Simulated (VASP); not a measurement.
# Lu (Pm-3m) in VASP: single point with revPBE

Aim: the single point of Lu with revPBE.

Program: VASP 6.6.1. These are calculated values, not measurements. Logs are shortened: lines on timing, memory, paths and dates and some standing lists are left out, and cuts for length are marked.

## (1) The cell of the first run

The structure is cubic, space group Pm-3m (No. 221). Conventional cell: a = 3.251 Å, b = 3.251 Å, c = 3.251 Å, α = 90.00°, β = 90.00°, γ = 90.00°. Within 4.3 Å of Lu (site symmetry m-3m) lie 6 Lu at 3.25 Å.

This isn't the form of Lu at room conditions, which is hcp.

## (2) Single point, revPBE

The input, INCAR:

```
ALGO     = Normal         # electronic algorithm
EDIFF    = 1E-6           # SCF threshold, eV
ENCUT    = 600            # plane-wave cutoff, eV
GGA      = RE             # functional
GGA_COMPAT= False        
ISIF     = 2              # what is computed and relaxed
ISMEAR   = -1             # smearing method
LASPH    = True           # aspherical terms in the spheres
LCHARG   = False          # write CHGCAR
LREAL    = False          # projectors in reciprocal space
LWAVE    = False          # write WAVECAR
NBANDS   = 18             # bands
NELM     = 120            # most SCF steps
PREC     = Accurate       # precision mode
SIGMA    = 0.1            # smearing width, eV
```

The input, KPOINTS:

```
k-points
0
Gamma
  10 10 10
```

The input, POSCAR:

```
Lu
1.0
    3.2511275064      0.0000000000      0.0000000000
    0.0000000000      3.2511275064      0.0000000000
    0.0000000000      0.0000000000      3.2511275064
Lu
1
Direct
    0.0000000000      0.0000000000      0.0000000000
```

Potentials or basis: VASP PAW PBE potentials, release 64 (Lu).

Run with:

```console
$ cat potpaw_PBE.64/Lu/POTCAR > POTCAR
$ mpirun -np 1 vasp_std > vasp.out
```

OUTCAR:

```text
EDIFF = 1E-6
   ENCUT = 600
   GGA = RE
   ISIF = 2
   ISMEAR = -1
   LASPH = True
   LREAL = False
   NELM = 120
   PREC = Accurate

 ion  position               nearest neighbor table
   1  0.000  0.000  0.000-

  LATTYP: Found a simple cubic cell.
 ALAT       =     3.2511275064

  Lattice vectors:

 A1 = (   3.2511275064,   0.0000000000,   0.0000000000)
 A2 = (   0.0000000000,   3.2511275064,   0.0000000000)
 A3 = (   0.0000000000,   0.0000000000,   3.2511275064)

Analysis of symmetry for initial positions (statically):
=====================================================================
 Subroutine PRICEL returns:
 Original cell was already a primitive cell.

 Routine SETGRP: Setting up the symmetry group for a
 simple cubic supercell.

 Subroutine GETGRP returns: Found 48 space group operations
 (whereof 48 operations were pure point group operations)
 out of a pool of 48 trial point group operations.

The static configuration has the point symmetry O_h .

Analysis of symmetry for dynamics (positions and initial velocities):
=====================================================================
 Subroutine PRICEL returns:
 Original cell was already a primitive cell.

 Routine SETGRP: Setting up the symmetry group for a
 simple cubic supercell.

 Subroutine GETGRP returns: Found 48 space group operations
 (whereof 48 operations were pure point group operations)
 out of a pool of 48 trial point group operations.

The dynamic configuration has the point symmetry O_h .

 Subroutine INISYM returns: Found 48 space group operations
 (whereof 48 operations are pure point group operations),
 and found     1 'primitive' translations

----------------------------------------------------------------------------------------

                                     Primitive cell

  volume of cell :      34.3639

  direct lattice vectors                    reciprocal lattice vectors
     3.251127506  0.000000000  0.000000000     0.307585599  0.000000000  0.000000000
     0.000000000  3.251127506  0.000000000     0.000000000  0.307585599  0.000000000
     0.000000000  0.000000000  3.251127506     0.000000000  0.000000000  0.307585599

  length of vectors
     3.251127506  3.251127506  3.251127506     0.307585599  0.307585599  0.307585599

  position of ions in fractional coordinates (direct lattice)
     0.000000000  0.000000000  0.000000000

  ion indices of the primitive-cell ions
   primitive index   ion index
                 1           1

----------------------------------------------------------------------------------------

 KPOINTS: k-points

Automatic generation of k-mesh.
 Grid dimensions read from file:
 generate k-points for:   10   10   10

 Generating k-lattice:

  Cartesian coordinates                     Fractional coordinates (reciprocal lattice)
     0.030758560  0.000000000  0.000000000     0.100000000  0.000000000  0.000000000
     0.000000000  0.030758560  0.000000000     0.000000000  0.100000000  0.000000000
     0.000000000  0.000000000  0.030758560     0.000000000  0.000000000  0.100000000

  Length of vectors
     0.030758560  0.030758560  0.030758560

  Shift w.r.t. Gamma in fractional coordinates (k-lattice)
     0.000000000  0.000000000  0.000000000

 Subroutine IBZKPT returns following result:
 ===========================================

 Found     56 irreducible k-points:

 Following reciprocal coordinates:
            Coordinates               Weight
  0.000000  0.000000  0.000000      1.000000
  0.100000  0.000000  0.000000      6.000000
  0.200000  0.000000  0.000000      6.000000
  0.300000  0.000000  0.000000      6.000000
  0.400000  0.000000  0.000000      6.000000
  0.500000  0.000000  0.000000      3.000000
[... 16 lines left out ...]
  0.200000  0.100000  0.100000     24.000000
  0.300000  0.100000  0.100000     24.000000
 [... further k-points ...]
   k-points           NKPTS =     56   k-points in BZ     NKDIM =     56   number of bands    NBANDS=     18
   number of dos      NEDOS =    301   number of ions     NIONS =      1
   total plane-waves  NPLWV =  21952
   dimension x,y,z NGX =    28 NGY =   28 NGZ =   28
   dimension x,y,z NGXF=    56 NGYF=   56 NGZF=   56
   ions per type =               1
   NGX,Y,Z   is equivalent  to a cutoff of  14.32, 14.32, 14.32 a.u.
   NGXF,Y,Z  is equivalent  to a cutoff of  28.64, 28.64, 28.64 a.u.
 SYSTEM =  unknown system
   PREC   = accura    normal or accurate (medium, high low for compatibility)
   ISTART =      0    job   : 0-new  1-cont  2-samecut
   ICHARG =      2    charge: 1-file 2-atom 10-const
   ISPIN  =      1    spin polarized calculation?
   LNONCOLLINEAR =      F non collinear calculations
   LSORBIT =      F    spin-orbit coupling
   LASPH  =      T    aspherical Exc in radial PAW
   ENCUT  =  600.0 eV  44.10 Ry    6.64 a.u.   6.49  6.49  6.49*2*pi/ulx,y,z
   NELM   =    120;   NELMIN=  2; NELMDL= -5     # of ELM steps
   EDIFF  = 0.1E-05   stopping-criterion for ELM
   LREAL  =      F    real-space projection
   EDIFFG = 0.1E-04   stopping-criterion for IOM
   NSW    =      0    number of steps for IOM
   IBRION =     -1    ionic relax: 0-MD 1-quasi-New 2-CG
   NFREE  =      0    steps in history (QN), initial steepest desc. (CG)
   ISIF   =      2    stress and relaxation
   ISYM   =      2    0-nonsym 1-usesym 2-fastsym
   POTIM  = 0.5000    time-step for ionic-motion
   TEBEG  =    0.0;   TEEND  =   0.0 temperature during run
   PSTRESS=    0.0 pullay stress
   NELECT =      25.0000    total number of electrons
   NUPDOWN=      -1.0000    fix difference up-down
   EMIN   =  10.00;   EMAX   =-10.00  energy-range for DOS
   EFERMI =   0.00;   METHOD = LEGACY
   ISMEAR =    -1;   SIGMA  =   0.10  broadening in eV -4-tet -1-fermi 0-gaus
   EFERMI_NEDOS =   21; number of points for ismear=-14 and -15
   IALGO  =     38    algorithm
   IMIX   =      4    mixing-type and parameters
     AMIX     =   0.40;   BMIX     =  1.00
     AMIX_MAG =   1.60;   BMIX_MAG =  1.00
  volume/ion in A,a.u.               =      34.36       231.90
  Fermi-wavevector in a.u.,A,eV,Ry     =   1.472383  2.782401 29.496234  2.167912
  Thomas-Fermi vector in A             =   2.587404
   LORBIT       =      0    0 simple, 1 ext, 2 COOP (PROOUT), +10 PAW based schemes
   GGA     = RE    functional components
   LHFCALC =     F    Hartree Fock is set to
   AEXX    =    0.0000 exact exchange contribution
   IVDW    =     0    specifies the selected vdW correction
   LEPSILON=     F    determine dielectric tensor
   LRPA    =     F    only Hartree local field effects (RPA)
 non-spin polarized calculation
  energy-cutoff  :      600.00
  volume of cell :       34.36
 maximum number of plane-waves:      1189
 NGX is ok and might be reduce to    28

 number of electron      25.0000005 magnetization

 Free energy of the ion-electron system (eV)
  ---------------------------------------------------
  ext. energy  EPLUGINS =         0.00000000
  ---------------------------------------------------
  free energy    TOTEN  =        -3.42668371 eV

  energy without entropy =       -3.36413744  energy(sigma->0) =       -3.39541057

 E-fermi :   1.6399     XC(G=0):  -9.7550

 val. band max:        1.6348699693   @ k =   0.1000   0.1000   0.1000
 cond. band min:       1.6642553539   @ k =   0.2000   0.1000   0.0000
 fundamental gap:      0.0293853846
 Fermi energy:         1.6399436732

 k-point     1 :       0.0000    0.0000    0.0000
  band No.  band energies     occupation
      1     -55.2035      2.00000
      2     -25.6299      2.00000
      3     -25.6299      2.00000
      4     -25.6299      2.00000
      5      -3.8843      2.00000
      6      -3.8610      2.00000
[... 10 lines left out ...]
     17       7.4186      0.00000
     18      11.7996      0.00000

 k-point     2 :       0.1000    0.0000    0.0000
  band No.  band energies     occupation
      1     -55.2015      2.00000
      2     -25.6751      2.00000
      3     -25.6262      2.00000
      4     -25.6262      2.00000
      5      -3.8640      2.00000
      6      -3.8586      2.00000
[... 10 lines left out ...]
     17       7.4441      0.00000
     18      10.7927      0.00000

 k-point     3 :       0.2000    0.0000    0.0000
  band No.  band energies     occupation
      1     -55.1961      2.00000
      2     -25.7915      2.00000
      3     -25.6163      2.00000
      4     -25.6163      2.00000
      5      -3.8716      2.00000
      6      -3.8662      2.00000
[... 10 lines left out ...]
     17       7.5116      0.00000
     18       9.3791      0.00000

 k-point     4 :       0.3000    0.0000    0.0000
  band No.  band energies     occupation
      1     -55.1894      2.00000
      2     -25.9321      2.00000
      3     -25.6042      2.00000
      4     -25.6042      2.00000
      5      -3.8884      2.00000
      6      -3.8807      2.00000
[... 10 lines left out ...]
     17       7.5971      0.00000
     18       8.6678      0.00000

 k-point     5 :       0.4000    0.0000    0.0000
  band No.  band energies     occupation
      1     -55.1840      2.00000
      2     -26.0432      2.00000
      3     -25.5943      2.00000
      4     -25.5943      2.00000
      5      -3.9049      2.00000
      6      -3.8879      2.00000
[... 10 lines left out ...]
     17       7.6679      0.00000
     18       8.9352      0.00000

 k-point     6 :       0.5000    0.0000    0.0000
  band No.  band energies     occupation
      1     -55.1819      2.00000
      2     -26.0850      2.00000
      3     -25.5905      2.00000
      4     -25.5905      2.00000
      5      -3.9109      2.00000
      6      -3.8906      2.00000
[... 10 lines left out ...]
     17       7.6954      0.00000
     18       9.3519      0.00000

 k-point     7 :       0.1000    0.1000    0.0000
  band No.  band energies     occupation
      1     -55.1994      2.00000
      2     -25.6732      2.00000
      3     -25.6691      2.00000
      4     -25.6224      2.00000
      5      -3.8628      2.00000
      6      -3.8604      2.00000
[... 10 lines left out ...]
     17       7.1784      0.00000
     18      11.1248      0.00000

 k-point     8 :       0.2000    0.1000    0.0000
  band No.  band energies     occupation
      1     -55.1940      2.00000
      2     -25.7872      2.00000
      3     -25.6608      2.00000
      4     -25.6127      2.00000
      5      -3.8697      2.00000
      6      -3.8637      2.00000
[... 10 lines left out ...]
     17       7.1789      0.00000
     18       9.8585      0.00000
[... 229 lines left out ...]
     17       5.5428      0.00000
     18       9.2828      0.00000

 k-point    20 :       0.5000    0.4000    0.0000
  band No.  band energies     occupation
      1     -55.1627      2.00000
      2     -26.0334      2.00000
      3     -25.9875      2.00000
      4     -25.5565      2.00000
      5      -3.9003      2.00000
      6      -3.8946      2.00000
[... 10 lines left out ...]
     17       5.5486      0.00000
     18       9.1510      0.00000

 k-point    21 :       0.5000    0.5000    0.0000
  band No.  band energies     occupation
      1     -55.1607      2.00000
      2     -26.0279      2.00000
      3     -26.0279      2.00000
      4     -25.5528      2.00000
      5      -3.8996      2.00000
      6      -3.8996      2.00000
[... 10 lines left out ...]
     17       5.3818      0.00000
     18       9.0353      0.00000

 k-point    22 :       0.1000    0.1000    0.1000
  band No.  band energies     occupation
      1     -55.1974      2.00000
      2     -25.6713      2.00000
      3     -25.6652      2.00000
      4     -25.6652      2.00000
      5      -3.8600      2.00000
      6      -3.8600      2.00000
[... 10 lines left out ...]
     17       6.7441      0.00000
     18      11.3649      0.00000

 k-point    23 :       0.2000    0.1000    0.1000
  band No.  band energies     occupation
      1     -55.1920      2.00000
      2     -25.7830      2.00000
      3     -25.6588      2.00000
      4     -25.6550      2.00000
      5      -3.8666      2.00000
      6      -3.8624      2.00000
[... 10 lines left out ...]
     17       6.7873      0.00000
     18      10.3237      0.00000

 k-point    24 :       0.3000    0.1000    0.1000
  band No.  band energies     occupation
      1     -55.1853      2.00000
      2     -25.9224      2.00000
      3     -25.6461      2.00000
      4     -25.6425      2.00000
      5      -3.8845      2.00000
      6      -3.8752      2.00000
[... 10 lines left out ...]
     17       6.9030      0.00000
     18       9.3821      0.00000

 [... further k-points ...]

------------------------ aborting loop because EDIFF is reached ----------------------------------------

  FORCE on cell =-STRESS in cart. coord.  units (eV):
  Direction    XX          YY          ZZ          XY          YZ          ZX
  --------------------------------------------------------------------------------------
  -------------------------------------------------------------------------------------
  Total        0.0475175      0.0475175      0.0475175      0.0000000      0.0000000     -0.0000000
  in kB        2.2154532      2.2154532      2.2154532      0.0000000      0.0000000     -0.0000000
  external PRESSURE =       2.2154532 kB  Pullay stress =       0.0000000 kB

 VOLUME and BASIS-vectors are now :
 -----------------------------------------------------------------------------
  energy-cutoff  :      600.00
  volume of cell :       34.36
      direct lattice vectors                 reciprocal lattice vectors
     3.251127506  0.000000000  0.000000000     0.307585599  0.000000000  0.000000000
     0.000000000  3.251127506  0.000000000     0.000000000  0.307585599  0.000000000
     0.000000000  0.000000000  3.251127506     0.000000000  0.000000000  0.307585599

 POSITION                                       TOTAL-FORCE (eV/Angst)
 -----------------------------------------------------------------------------------
      0.00000      0.00000      0.00000         0.000000      0.000000      0.000000
 -----------------------------------------------------------------------------------
    total drift:                               -0.000000      0.000000     -0.000000

  FREE ENERGIE OF THE ION-ELECTRON SYSTEM (eV)
  ---------------------------------------------------
  free  energy   TOTEN  =        -3.4266837100 eV

  energy  without entropy=       -3.3641374377  energy(sigma->0) =       -3.39541057
```

It took 35 s on 1 thread of Intel Xeon 8481C, shared host; peak memory 0.19 GiB.

What came out:

```yaml
Free_energy: -3.4267 eV
Pressure: 0.2 GPa
Band_gap_on_the_k_mesh: zero (an odd number of electrons rules out a gap without spin polarisation)
```

Caveat: the PAW data sets were made with another functional, which shifts forces and pressure a little; spin-orbit coupling is left out, which moves the levels of the heavy elements.

The gap in the log of VASP goes by the Fermi energy; the results here count the filled bands.